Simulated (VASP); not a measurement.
# Ag8S in VASP: single point with PBE

Aim: the single point of Ag8S with PBE.

All numbers are computed with VASP 6.6.1; they aren't measurements. Logs are shortened: lines on timing, memory, paths and dates and some standing lists are left out, and cuts for length are marked.

### 1 The cell of the first run

The cell holds a disordered packing, 18 atoms: a = 7.333 Å, b = 7.049 Å, c = 6.875 Å, α = 90.23°, β = 88.14°, γ = 87.46°.

### 2 Single point, PBE

INCAR

```
ALGO = Normal
EDIFF = 1E-7
ENCUT = 520
GGA = PE
ISIF = 2
ISMEAR = -1
LASPH = T
LCHARG = F
LREAL = Auto
LWAVE = F
NBANDS = 109
NELM = 80
PREC = Accurate
SIGMA = 0.1362
```

KPOINTS

```
k-points
0
Gamma
  3 3 4
```

POSCAR

```
Ag8S
1.0
    7.3298670000      0.1596030000      0.1154240000
    0.1596030000      7.0469740000     -0.0154180000
    0.1154240000     -0.0154180000      6.8739790000
Ag S
16 2
Direct
    0.5141704625      0.5275478178      0.1512003295
    0.9128859177      0.8487537337      0.8642186078
    0.6202337322      0.4908368584      0.5270972615
    0.3860166529      0.2222681189      0.5168685048
    0.9293683274      0.5962088861      0.1893603968
    0.2691211976      0.6038133373      0.4744444485
    0.6354563254      0.8588328384      0.3962459102
    0.2353418569      0.5632789950      0.9042640136
    0.1847369071      0.2302562219      0.1187286318
    0.5312950716      0.8397926772      0.8208028215
    0.5502488413      0.2147406975      0.9478126831
    0.0448704537      0.9292541864      0.4468516463
    0.7408672177      0.1438331676      0.6036432953
    0.9935500338      0.4008694536      0.4964072486
    0.8920528949      0.4253119546      0.8481996229
    0.3047278825      0.8825364124      0.1407922269
    0.7274073980      0.1775416486      0.2256866969
    0.1960719342      0.0738814438      0.8196377043
```

Potentials or basis: VASP PAW PBE potentials, release 64 (Ag, S).

Run with:

```
> cat potpaw_PBE.64/Ag/POTCAR potpaw_PBE.64/S/POTCAR > POTCAR
> mpirun -np 1 vasp_std > vasp.out
```

OUTCAR:

```text
EDIFF = 1E-7
   ENCUT = 520
   GGA = PE
   ISIF = 2
   ISMEAR = -1
   LASPH = T
   LREAL = Auto
   NELM = 80
   PREC = Accurate

 ion  position               nearest neighbor table
   1  0.514  0.528  0.151-  11 2.61   8 2.70   3 2.73   6 2.85  16 2.88  17 2.92   7 3.05   5 3.12
                            10 3.17   9 3.28   4 3.45  15 3.46
   2  0.913  0.849  0.864-  18 2.68  10 2.83   5 2.87  15 3.00  13 3.01   8 3.06  12 3.06  16 3.51

   3  0.620  0.491  0.527-   4 2.61  13 2.63   6 2.70   1 2.73   7 2.75  14 2.78  15 3.04  17 3.08
                            10 3.21   5 3.30  11 3.53
   4  0.386  0.222  0.517-   3 2.61  18 2.71  13 2.72   6 2.81  14 3.10   9 3.15  17 3.16   7 3.17
                            11 3.23  12 3.36   1 3.45  10 3.56  16 3.60
   5  0.929  0.596  0.189-  14 2.57  15 2.66   2 2.87   8 2.93   7 3.09  12 3.10   1 3.12   9 3.15
                             6 3.22   3 3.30  16 3.49
   6  0.269  0.604  0.474-  14 2.53   3 2.70  12 2.77   4 2.81   1 2.85   8 2.97  16 3.04   5 3.22
                             7 3.33  10 3.56
   7  0.635  0.859  0.396-  13 2.62  17 2.64   3 2.75  10 3.00  16 3.04   1 3.05   5 3.09  12 3.09
                             4 3.17   6 3.33
   8  0.235  0.563  0.904-   1 2.70  15 2.78   9 2.81  16 2.84   5 2.93   6 2.97  10 3.02   2 3.06
                            11 3.32  14 3.58
   9  0.185  0.230  0.119-  18 2.33  16 2.57   8 2.81  11 2.89  14 3.12   5 3.15   4 3.15  15 3.16
                            12 3.27   1 3.28
  10  0.531  0.840  0.821-  16 2.72  11 2.79   2 2.83  18 2.90   7 3.00   8 3.02  13 3.06   1 3.17
                             3 3.21   6 3.56   4 3.56
  11  0.550  0.215  0.948-  17 2.35   1 2.61  13 2.74  10 2.79   9 2.89  18 2.98  15 3.03   4 3.23
                            16 3.28   8 3.32   3 3.53
  12  0.045  0.929  0.447-   6 2.77  16 2.80  13 2.82  18 3.02   2 3.06   7 3.09   5 3.10   9 3.27
                            14 3.34   4 3.36
  13  0.741  0.144  0.604-  17 2.61   7 2.62   3 2.63   4 2.72  14 2.73  11 2.74  12 2.82  15 2.88
                             2 3.01  10 3.06
  14  0.994  0.401  0.496-  15 2.51   6 2.53   5 2.57  13 2.73   3 2.78   4 3.10   9 3.12  17 3.20
                            12 3.34   8 3.58
  15  0.892  0.425  0.848-  14 2.51   5 2.66   8 2.78  13 2.88   2 3.00  11 3.03   3 3.04   9 3.16
                             1 3.46
  16  0.305  0.883  0.141-   9 2.57  18 2.72  10 2.72  12 2.80   8 2.84   1 2.88   6 3.04   7 3.04
                            11 3.28   5 3.49   2 3.51   4 3.60
  17  0.727  0.178  0.226-  11 2.35  13 2.61   7 2.64   1 2.92   3 3.08   4 3.16  14 3.20
  18  0.196  0.074  0.820-   9 2.33   2 2.68   4 2.71  16 2.72  10 2.90  11 2.98  12 3.02

  LATTYP: Found a triclinic cell.
 ALAT       =     9.9431224849
 B/A-ratio  =     0.7089119158
 C/A-ratio  =     0.6914292063
 COS(alpha) =     0.0040489116
 COS(beta)  =     0.0268176149
 COS(gamma) =     0.6761982126

  Lattice vectors:

 A1 = (  -7.1702640000,   6.8873710000,  -0.1308420000)
 A2 = (   0.1596030000,   7.0469740000,  -0.0154180000)
 A3 = (  -0.1154240000,   0.0154180000,  -6.8739790000)

Analysis of symmetry for initial positions (statically):
=====================================================================
 Subroutine PRICEL returns:
 Original cell was already a primitive cell.

 Routine SETGRP: Setting up the symmetry group for a
 triclinic supercell.

 Subroutine GETGRP returns: Found  1 space group operations
 (whereof  1 operations were pure point group operations)
 out of a pool of  2 trial point group operations.

The static configuration has the point symmetry C_1 .

Analysis of symmetry for dynamics (positions and initial velocities):
=====================================================================
 Subroutine PRICEL returns:
 Original cell was already a primitive cell.

 Routine SETGRP: Setting up the symmetry group for a
 triclinic supercell.

 Subroutine GETGRP returns: Found  1 space group operations
 (whereof  1 operations were pure point group operations)
 out of a pool of  2 trial point group operations.

The dynamic configuration has the point symmetry C_1 .

 Subroutine INISYM returns: Found  1 space group operations
 (whereof  1 operations are pure point group operations),
 and found     1 'primitive' translations

----------------------------------------------------------------------------------------

                                     Primitive cell

  volume of cell :     354.7930

  direct lattice vectors                    reciprocal lattice vectors
[... 53 lines left out ...]
 Grid dimensions read from file:
 generate k-points for:    3    3    4

 Generating k-lattice:

  Cartesian coordinates                     Fractional coordinates (reciprocal lattice)
     0.045510592 -0.001032421 -0.000766504     0.333333333  0.000000000 -0.000000000
    -0.001032421  0.047325280  0.000123484     0.000000000  0.333333333 -0.000000000
    -0.000574878  0.000092613  0.036378898     0.000000000  0.000000000  0.250000000

  Length of vectors
     0.045528753  0.047336701  0.036383558

  Shift w.r.t. Gamma in fractional coordinates (k-lattice)
     0.000000000  0.000000000  0.000000000

 Subroutine IBZKPT returns following result:
 ===========================================

 Found     19 irreducible k-points:

 Following reciprocal coordinates:
            Coordinates               Weight
  0.000000  0.000000  0.000000      1.000000
  0.333333  0.000000  0.000000      2.000000
  0.000000  0.333333  0.000000      2.000000
  0.333333  0.333333 -0.000000      2.000000
 -0.333333  0.333333 -0.000000      2.000000
  0.000000 -0.000000  0.250000      2.000000
[... 11 lines left out ...]
  0.333333  0.333333  0.500000      2.000000
 -0.333333  0.333333  0.500000      2.000000
   k-points           NKPTS =     19   k-points in BZ     NKDIM =     19   number of bands    NBANDS=    109
   number of dos      NEDOS =    301   number of ions     NIONS =     18
   total plane-waves  NPLWV = 163296
   dimension x,y,z NGX =    56 NGY =   54 NGZ =   54
   dimension x,y,z NGXF=   112 NGYF=  108 NGZF=  108
   ions per type =              16   2
   NGX,Y,Z   is equivalent  to a cutoff of  12.70, 12.74, 13.06 a.u.
   NGXF,Y,Z  is equivalent  to a cutoff of  25.39, 25.47, 26.12 a.u.
 SYSTEM =  unknown system
   PREC   = accura    normal or accurate (medium, high low for compatibility)
   ISTART =      0    job   : 0-new  1-cont  2-samecut
   ICHARG =      2    charge: 1-file 2-atom 10-const
   ISPIN  =      1    spin polarized calculation?
   LNONCOLLINEAR =      F non collinear calculations
   LSORBIT =      F    spin-orbit coupling
   LASPH  =      T    aspherical Exc in radial PAW
   ENCUT  =  520.0 eV  38.22 Ry    6.18 a.u.  13.63 13.11 12.78*2*pi/ulx,y,z
   NELM   =     80;   NELMIN=  2; NELMDL= -5     # of ELM steps
   EDIFF  = 0.1E-06   stopping-criterion for ELM
   LREAL  =      T    real-space projection
   EDIFFG = 0.1E-05   stopping-criterion for IOM
   NSW    =      0    number of steps for IOM
   IBRION =     -1    ionic relax: 0-MD 1-quasi-New 2-CG
   NFREE  =      0    steps in history (QN), initial steepest desc. (CG)
   ISIF   =      2    stress and relaxation
   ISYM   =      2    0-nonsym 1-usesym 2-fastsym
   POTIM  = 0.5000    time-step for ionic-motion
   TEBEG  =    0.0;   TEEND  =   0.0 temperature during run
   PSTRESS=    0.0 pullay stress
   NELECT =     188.0000    total number of electrons
   NUPDOWN=      -1.0000    fix difference up-down
   EMIN   =  10.00;   EMAX   =-10.00  energy-range for DOS
   EFERMI =   0.00;   METHOD = LEGACY
   ISMEAR =    -1;   SIGMA  =   0.14  broadening in eV -4-tet -1-fermi 0-gaus
   EFERMI_NEDOS =   21; number of points for ismear=-14 and -15
   IALGO  =     38    algorithm
   IMIX   =      4    mixing-type and parameters
     AMIX     =   0.40;   BMIX     =  1.00
     AMIX_MAG =   1.60;   BMIX_MAG =  1.00
  volume/ion in A,a.u.               =      19.71       133.01
  Fermi-wavevector in a.u.,A,eV,Ry     =   1.324756  2.503425 23.877919  1.754978
  Thomas-Fermi vector in A             =   2.454267
   LORBIT       =      0    0 simple, 1 ext, 2 COOP (PROOUT), +10 PAW based schemes
   GGA     = PE    functional components
   LHFCALC =     F    Hartree Fock is set to
   AEXX    =    0.0000 exact exchange contribution
   IVDW    =     0    specifies the selected vdW correction
   LEPSILON=     F    determine dielectric tensor
   LRPA    =     F    only Hartree local field effects (RPA)
 non-spin polarized calculation
  energy-cutoff  :      520.00
  volume of cell :      354.79
 maximum number of plane-waves:      9568
 NGX is ok and might be reduce to    54

 number of electron     188.0000023 magnetization

 Free energy of the ion-electron system (eV)
  ---------------------------------------------------
  ext. energy  EPLUGINS =         0.00000000
  ---------------------------------------------------
  free energy    TOTEN  =       -46.93251787 eV

  energy without entropy =      -46.60457047  energy(sigma->0) =      -46.76854417

 E-fermi :   6.3950     XC(G=0): -11.1033

 val. band max:        6.3644633153   @ k =   0.3333   0.3333   0.5000
 cond. band min:       6.4032973891   @ k =   0.3333   0.0000   0.2500
 fundamental gap:      0.0388340738
 Fermi energy:         6.3949569059

 k-point     1 :       0.0000    0.0000    0.0000
  band No.  band energies     occupation
      1      -6.6193      2.00000
      2      -6.3714      2.00000
      3      -0.1332      2.00000
      4       0.2208      2.00000
      5       0.3325      2.00000
      6       0.4934      2.00000
[... 2060 lines left out ...]
    105      10.3602      0.00000
    106      11.0287      0.00000
 [bands above 106 left out]

------------------------ aborting loop because EDIFF is reached ----------------------------------------

  FORCE on cell =-STRESS in cart. coord.  units (eV):
  Direction    XX          YY          ZZ          XY          YZ          ZX
  --------------------------------------------------------------------------------------
  -------------------------------------------------------------------------------------
  Total        2.8297310      7.8217972      7.6071583      0.1175329      2.0051824      0.5625053
  in kB       12.7785251     35.3217434     34.3524750      0.5307561      9.0550209      2.5401664
  external PRESSURE =      27.4842479 kB  Pullay stress =       0.0000000 kB

 VOLUME and BASIS-vectors are now :
 -----------------------------------------------------------------------------
  energy-cutoff  :      520.00
  volume of cell :      354.79
      direct lattice vectors                 reciprocal lattice vectors
     7.329867000  0.159603000  0.115424000     0.136531775 -0.003097263 -0.002299512
     0.159603000  7.046974000 -0.015418000    -0.003097263  0.141975839  0.000370452
     0.115424000 -0.015418000  6.873979000    -0.002299512  0.000370452  0.145515593

 POSITION                                       TOTAL-FORCE (eV/Angst)
 -----------------------------------------------------------------------------------
      3.87045      3.79735      1.09056         0.431208      0.874350      0.249770
      6.92655      6.11352      6.03290         0.067594      0.006499     -0.229101
      4.68541      3.54978      3.68728         0.725300      1.389312      0.792862
      2.92458      1.61996      3.59407        -1.283954     -0.827075     -0.206336
      6.92916      4.34688      1.39974        -0.044952      1.012642     -0.098857
      2.12376      4.29069      3.28307         0.664737      1.129646     -0.257686
[... 10 lines left out ...]
      5.38619      1.36375      1.63259         0.546091     -0.049588      0.449154
      1.54358      0.53930      5.65566        -0.002168     -0.734805     -0.909535
 -----------------------------------------------------------------------------------
    total drift:                                0.003664      0.006720      0.000648

  FREE ENERGIE OF THE ION-ELECTRON SYSTEM (eV)
  ---------------------------------------------------
  free  energy   TOTEN  =       -46.9325178720 eV

  energy  without entropy=      -46.6045704660  energy(sigma->0) =      -46.76854417
```

It took 16 min on 1 thread of Intel Xeon (Emerald Rapids), shared host; peak memory 0.68 GiB.

Results:

- Free energy: -46.9325 eV
- Pressure: 2.7 GPa
- Largest force: 2.366 eV/Å
- Band gap on the k mesh: zero (bands 94 and 95 overlap by 0.18 eV)

Forces on the atoms (eV/Å):
```
Ag   0.431  0.874  0.250
Ag   0.068  0.006 -0.229
Ag   0.725  1.389  0.793
Ag  -1.284 -0.827 -0.206
Ag  -0.045  1.013 -0.099
Ag   0.665  1.130 -0.258
Ag  -0.367 -0.625 -0.690
Ag  -0.085  0.171 -0.635
Ag  -0.734  1.630  1.549
Ag   0.201 -0.581 -0.622
Ag  -0.352 -0.427 -1.141
Ag  -0.066  0.127 -0.046
Ag   0.633 -0.711  0.928
Ag   0.378 -1.245 -0.702
Ag  -0.885 -0.056  0.962
Ag   0.174 -1.086  0.606
S    0.546 -0.050  0.449
S   -0.002 -0.735 -0.910
```

Caveat: the atoms stand as in a frame of molecular dynamics.

The gap in the log of VASP goes by the Fermi energy; the results here count the filled bands.